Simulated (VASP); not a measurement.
Here is a VASP 6.6.1 calculation.

The input INCAR:

```
ALGO = Normal
EDIFF = 1E-6
ENCUT = 500
GGA = RE
GGA_COMPAT = F
ISIF = 2
ISMEAR = -1
LASPH = T
LCHARG = F
LREAL = F
LWAVE = F
NBANDS = 16
NELM = 120
PREC = Accurate
SIGMA = 0.1
```

File KPOINTS:

```
k-points
0
Gamma
  8 8 11
```

Contents of POSCAR:

```
Te
1.0
    5.6601570216      0.0000000000      0.0000000000
   -2.8300785108      4.9018397701      0.0000000000
    0.0000000000      0.0000000000      3.3280792853
Te
3
Direct
    0.0000000000      0.0000000000      0.0000000000
    0.3333333333      0.6666666667      0.5000000000
    0.6666666667      0.3333333333      0.5000000000
```

Potentials or basis: VASP PAW PBE potentials, release 64 (Te).

Command:

```sh
$ cat potpaw_PBE.64/Te/POTCAR > POTCAR
$ mpirun -np 1 vasp_std > vasp.out
```

Q: Estimate the pressure.

A: -1.9 GPa.

Q: Estimate the band gap on the k mesh.

A: Zero (bands 9 and 10 overlap by 4.57 eV).

Stress tensor (GPa, compression positive):
```
-1.32  0.00  0.00
 0.00 -1.32  0.00
 0.00  0.00 -3.18
```

Caveat: the PAW data sets were made with another functional, which shifts forces and pressure a little; spin-orbit coupling is left out, which moves the levels of the heavy elements.

Time and hardware: the revPBE single point behind this (3 atoms in its input) took 72 s on one MPI rank of Intel Xeon (Emerald Rapids). The host was shared, so the time is rough.
